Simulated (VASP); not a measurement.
# HgTe (P3_121) in VASP: settings compared

HgTe is run at these levels: r2SCAN, PBEsol; tasks: single point.

Program: VASP 6.6.1. These are calculated values, not measurements. Logs are shortened: lines on timing, memory, paths and dates and some standing lists are left out, and cuts for length are marked.

## (1) The cell of the first run

It takes space group P3_121 (No. 152, trigonal). The conventional cell has a = 4.655 Å, b = 4.655 Å, c = 10.423 Å, α = 90.00°, β = 90.00°, γ = 120.00°. Within 3.6 Å of Hg (site symmetry 2) lie 4 Te at 2.72 to 3.33 Å. Te (site symmetry 2) has 4 Hg at 2.72 to 3.33 Å within 3.6 Å.

## (2) Single point, r2SCAN

File POSCAR:

```
HgTe
1.0
    4.6554375016      0.0000000000      0.0000000000
   -2.3277187508      4.0317271421      0.0000000000
    0.0000000000      0.0000000000     10.4231886400
Hg Te
3 3
Direct
    0.6838584700      0.0000000000      0.3333333333
    0.0000000000      0.6838584700      0.6666666667
    0.3161415300      0.3161415300      0.0000000000
    0.5144290500      0.0000000000      0.8333333333
    0.0000000000      0.5144290500      0.1666666667
    0.4855709500      0.4855709500      0.5000000000
```

File INCAR.step1:

```
SYSTEM = HgTe
PREC = Accurate
ENCUT = 520
ISMEAR = -1
SIGMA = 0.05
LREAL = .False.
LASPH = .True.
NELM = 60
NBANDS = 36
GGA = PE
ALGO = Normal
EDIFF = 1E-4
LWAVE = .True.
LCHARG = .False.
```

File INCAR.step2:

```
SYSTEM = HgTe
PREC = Accurate
ENCUT = 520
EDIFF = 1E-6
ISMEAR = -1
SIGMA = 0.05
LREAL = .False.
LASPH = .True.
NELM = 60
ALGO = Normal
ISIF = 2
LWAVE = .False.
LCHARG = .False.
METAGGA = R2SCAN
LMIXTAU = .True.
NBANDS = 36
ISTART = 1
```

File KPOINTS:

```
regular mesh
0
Gamma
  7 7 3
  0 0 0
```

Potentials or basis: VASP PAW PBE potentials, release 64 (Hg, Te).

On the command line:

```
$ cat potpaw_PBE.64/Hg/POTCAR potpaw_PBE.64/Te/POTCAR > POTCAR
$ cp INCAR.step1 INCAR
$ mpirun -np 1 vasp_std > vasp.out
$ cp INCAR.step2 INCAR
$ mpirun -np 1 vasp_std > vasp.out
```

OUTCAR:

```text
SYSTEM = HgTe
   PREC = Accurate
   ENCUT = 520
   EDIFF = 1E-6
   ISMEAR = -1
   LREAL = .False.
   LASPH = .True.
   NELM = 60
   ISIF = 2
   METAGGA = R2SCAN
   ISTART = 1

 ion  position               nearest neighbor table
   1  0.684  0.000  0.333-   5 2.72   6 2.72   5 3.33   6 3.33   5 3.69   6 3.69
   2  0.000  0.684  0.667-   4 2.72   6 2.72   4 3.33   6 3.33   4 3.69   6 3.69
   3  0.316  0.316  0.000-   4 2.72   5 2.72   4 3.33   5 3.33   5 3.69   4 3.69
   4  0.514  0.000  0.833-   2 2.72   3 2.72   2 3.33   3 3.33   2 3.69   3 3.69
   5  0.000  0.514  0.167-   1 2.72   3 2.72   1 3.33   3 3.33   1 3.69   3 3.69
   6  0.486  0.486  0.500-   1 2.72   2 2.72   1 3.33   2 3.33   2 3.69   1 3.69

  LATTYP: Found a hexagonal cell.
 ALAT       =     4.6554375016
 C/A-ratio  =     2.2389278422

  Lattice vectors:

 A1 = (   4.6554375016,   0.0000000000,   0.0000000000)
 A2 = (  -2.3277187508,   4.0317271421,   0.0000000000)
 A3 = (   0.0000000000,   0.0000000000,  10.4231886400)

Analysis of symmetry for initial positions (statically):
=====================================================================
 Subroutine PRICEL returns:
 Original cell was already a primitive cell.

 Routine SETGRP: Setting up the symmetry group for a
 hexagonal supercell.

 Subroutine GETGRP returns: Found  6 space group operations
 (whereof  2 operations were pure point group operations)
 out of a pool of 24 trial point group operations.

The static configuration has the point symmetry C_2 .
 The point group associated with its full space group is D_3 .

Analysis of symmetry for dynamics (positions and initial velocities):
=====================================================================
 Subroutine PRICEL returns:
 Original cell was already a primitive cell.

 Routine SETGRP: Setting up the symmetry group for a
 hexagonal supercell.

 Subroutine GETGRP returns: Found  6 space group operations
 (whereof  2 operations were pure point group operations)
 out of a pool of 24 trial point group operations.

The dynamic configuration has the point symmetry C_2 .
 The point group associated with its full space group is D_3 .

 Subroutine INISYM returns: Found  6 space group operations
 (whereof  2 operations are pure point group operations),
 and found     1 'primitive' translations

----------------------------------------------------------------------------------------

[... 95 lines left out ...]
   EDIFF  = 0.1E-05   stopping-criterion for ELM
   LREAL  =      F    real-space projection
   EDIFFG = 0.1E-04   stopping-criterion for IOM
   NSW    =      0    number of steps for IOM
   IBRION =     -1    ionic relax: 0-MD 1-quasi-New 2-CG
   NFREE  =      0    steps in history (QN), initial steepest desc. (CG)
   ISIF   =      2    stress and relaxation
   ISYM   =      2    0-nonsym 1-usesym 2-fastsym
   POTIM  = 0.5000    time-step for ionic-motion
   TEBEG  =    0.0;   TEEND  =   0.0 temperature during run
   PSTRESS=    0.0 pullay stress
   NELECT =      54.0000    total number of electrons
   NUPDOWN=      -1.0000    fix difference up-down
   EMIN   =  10.00;   EMAX   =-10.00  energy-range for DOS
   EFERMI =   0.00;   METHOD = LEGACY
   ISMEAR =    -1;   SIGMA  =   0.05  broadening in eV -4-tet -1-fermi 0-gaus
   EFERMI_NEDOS =   21; number of points for ismear=-14 and -15
   IALGO  =     38    algorithm
   IMIX   =      4    mixing-type and parameters
     AMIX     =   0.40;   BMIX     =  1.00
     AMIX_MAG =   1.60;   BMIX_MAG =  1.00
  volume/ion in A,a.u.               =      32.61       220.04
  Fermi-wavevector in a.u.,A,eV,Ry     =   1.065914  2.014285 15.458556  1.136172
  Thomas-Fermi vector in A             =   2.201481
   LORBIT       =      0    0 simple, 1 ext, 2 COOP (PROOUT), +10 PAW based schemes
   METAGGA = R2SCAN    functional components
   LHFCALC =     F    Hartree Fock is set to
   AEXX    =    0.0000 exact exchange contribution
   IVDW    =     0    specifies the selected vdW correction
   LEPSILON=     F    determine dielectric tensor
   LRPA    =     F    only Hartree local field effects (RPA)
 non-spin polarized calculation
  energy-cutoff  :      520.00
  volume of cell :      195.64
 maximum number of plane-waves:      5283
 NGX is ok and might be reduce to    36
   NGX = 17   NGY = 17   NGZ = 39

 number of electron      53.9999996 magnetization

 Free energy of the ion-electron system (eV)
  ---------------------------------------------------
  ext. energy  EPLUGINS =         0.00000000
  ---------------------------------------------------
  free energy    TOTEN  =      -225.26967727 eV

  energy without entropy =     -225.26967342  energy(sigma->0) =     -225.26967535

 E-fermi :   3.4380     XC(G=0):  -9.6031

 val. band max:        2.9767785544   @ k =   0.0000   0.0000   0.3333
 cond. band min:       3.8506238784   @ k =   0.0000   0.0000   0.0000
 fundamental gap:      0.8738453240
 Fermi energy:         3.4379565906

 k-point     1 :       0.0000    0.0000    0.0000
  band No.  band energies     occupation
      1      -9.2449      2.00000
      2      -8.3514      2.00000
      3      -8.3514      2.00000
      4      -4.5290      2.00000
      5      -4.5290      2.00000
      6      -4.2434      2.00000
[... 769 lines left out ...]
     35       9.0731      0.00000
     36       9.4213      0.00000

------------------------ aborting loop because EDIFF is reached ----------------------------------------

  FORCE on cell =-STRESS in cart. coord.  units (eV):
  Direction    XX          YY          ZZ          XY          YZ          ZX
  --------------------------------------------------------------------------------------
  -------------------------------------------------------------------------------------
  Total        0.0273534      0.0273534     -0.1442433     -0.0000000      0.0000000      0.0000000
  in kB        0.2240115      0.2240115     -1.1812830     -0.0000000      0.0000000      0.0000000
  external PRESSURE =      -0.2444200 kB  Pullay stress =       0.0000000 kB

 VOLUME and BASIS-vectors are now :
 -----------------------------------------------------------------------------
  energy-cutoff  :      520.00
  volume of cell :      195.64
      direct lattice vectors                 reciprocal lattice vectors
     4.655437502  0.000000000  0.000000000     0.214802583  0.124016329  0.000000000
    -2.327718751  4.031727142  0.000000000     0.000000000  0.248032658  0.000000000
     0.000000000  0.000000000 10.423188640     0.000000000  0.000000000  0.095939931

 POSITION                                       TOTAL-FORCE (eV/Angst)
 -----------------------------------------------------------------------------------
      3.18366      0.00000      3.47440         0.005294      0.000000      0.000000
     -1.59183      2.75713      6.94879        -0.002647      0.004585     -0.000000
      0.73589      1.27460      0.00000        -0.002647     -0.004585     -0.000000
      2.39489      0.00000      8.68599         0.001102      0.000000      0.000000
     -1.19745      2.07404      1.73720        -0.000551      0.000954     -0.000000
      1.13027      1.95769      5.21159        -0.000551     -0.000954     -0.000000
 -----------------------------------------------------------------------------------
    total drift:                                0.000002      0.000003      0.000000

  FREE ENERGIE OF THE ION-ELECTRON SYSTEM (eV)
  ---------------------------------------------------
  free  energy   TOTEN  =      -225.2696772719 eV

  energy  without entropy=     -225.2696734237  energy(sigma->0) =     -225.26967535
```

OSZICAR.step1:

```text
N       E                     dE             d eps       ncg     rms          rms(c)
DAV:   1     0.356490692644E+03    0.35649E+03   -0.23805E+04  1440   0.131E+03
DAV:   2     0.973165902545E+01   -0.34676E+03   -0.33458E+03  1548   0.302E+02
DAV:   3    -0.109901393629E+02   -0.20722E+02   -0.20495E+02  1700   0.711E+01
DAV:   4    -0.112995643408E+02   -0.30942E+00   -0.30896E+00  1728   0.765E+00
DAV:   5    -0.113026694949E+02   -0.31052E-02   -0.31051E-02  1580   0.869E-01    0.116E+01
DAV:   6    -0.105954521131E+02    0.70722E+00   -0.17991E+00  1516   0.109E+01    0.940E+00
DAV:   7    -0.105782685636E+02    0.17184E-01   -0.53266E-01  1528   0.306E+00    0.317E+00
DAV:   8    -0.105735008519E+02    0.47677E-02   -0.56389E-02  1516   0.182E+00    0.962E-01
DAV:   9    -0.105736418889E+02   -0.14104E-03   -0.70088E-03  1552   0.645E-01    0.231E-01
DAV:  10    -0.105734325159E+02    0.20937E-03   -0.75501E-04  1540   0.231E-01    0.955E-02
DAV:  11    -0.105734717002E+02   -0.39184E-04   -0.52436E-04  1480   0.147E-01
   1 F= -.10573472E+02 E0= -.10573458E+02  d E =-.269632E-04
```

Wall time 5.1 min (1 thread of AMD EPYC 9R45 (Zen 5), shared host); peak memory 0.37 GiB.

Results:

| Quantity | Value |
| --- | --- |
| Free energy | -225.2697 eV |
| Pressure | 0.0 GPa |
| Largest force | 0.005 eV/Å |
| Band gap on the k mesh | 0.87 eV, indirect (least direct gap 1.03 eV) |

Forces in eV/Å, atoms in the order of the input:
```
Hg   0.005  0.000  0.000
Hg  -0.003  0.005  0.000
Hg  -0.003 -0.005  0.000
Te   0.001  0.000  0.000
Te  -0.001  0.001  0.000
Te  -0.001 -0.001  0.000
```

Stress tensor (GPa, compression positive):
```
 0.02  0.00  0.00
 0.00  0.02  0.00
 0.00  0.00 -0.12
```

Levels at points of the mesh, in eV from the valence-band top:
| k point | band 25 | band 26 | band 27 | band 28 | band 29 | band 30 |
| --- | --- | --- | --- | --- | --- | --- |
| (0.00, 0.00, 0.00) | -0.18 | -0.16 | -0.16 | 0.87 | 2.55 | 2.55 |

Caveat: the PAW data sets were made with another functional, which shifts forces and pressure a little; spin-orbit coupling is left out, which moves the levels of the heavy elements. A k mesh can miss the band edges.

[end of part 1 of 2]
